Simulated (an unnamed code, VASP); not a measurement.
# Sc3ReBi in VASP and in the unnamed code

```xyz
5
Lattice="5.2255 0.0000 0.0000 0.0000 5.2255 0.0000 0.0000 0.0000 5.2255" Properties=species:S:1:pos:R:3 pbc="T T T"
Sc    0.0000    2.6128    2.6128
Sc    2.6128    0.0000    2.6128
Sc    2.6128    2.6128    0.0000
Re    0.0000    0.0000    0.0000
Bi    2.6128    2.6128    2.6128
```

Alike in both runs: task relaxation of cell and atoms; functional r2SCAN; k mesh 8 × 8 × 8; occupations gaussian, width 0.1 eV; no spin polarisation.

```csv
,VASP,unnamed code
version,VASP 6.6.1,unnamed code
potentials or method,"VASP PAW PBE potentials, release 64 (Sc_sv, Re, Bi_d)","scalar-relativistic, plane waves, PAW"
plane-wave cutoff (eV),600,500
valence electrons in the cell,55,63
```

The unnamed code gave:

| Property | Result |
| --- | --- |
| gap on the k mesh at the Fermi level, each at its own relaxed structure (eV) | none |
| relaxed volume (Å³/atom) | 28.54 |
| relaxed length of the cell vector where the two differ most in proportion (Å) | 5.226 |

Problem. Which values does VASP return?

Solution. gap on the k mesh at the Fermi level, each at its own relaxed structure (eV): none; relaxed volume (Å³/atom): 28.65; relaxed length of the cell vector where the two differ most in proportion (Å): 5.232.

VASP's potentials were made for PBE, not for r2SCAN. A gap of «none» marks a metal or a gap that the smearing closes. VASP's potentials hold 55 valence electrons a cell and the unnamed code's 63, so a difference there can come from the potentials and not from the codes.

Neither program's run includes spin-orbit coupling.

Run times:

- unnamed code: 68 s of wall time on 1 thread of an Arm Neoverse V1, started by `dft run input.yaml --threads 1 --pin off --max-ram 2560MiB --backend cpu --events-out ev --progress --plain --runs-dir out`.

Each run was timed once on a host shared with other jobs, which can slow it. The unnamed code's time covers its whole relaxation, of 2 steps. The unnamed code was a development build.
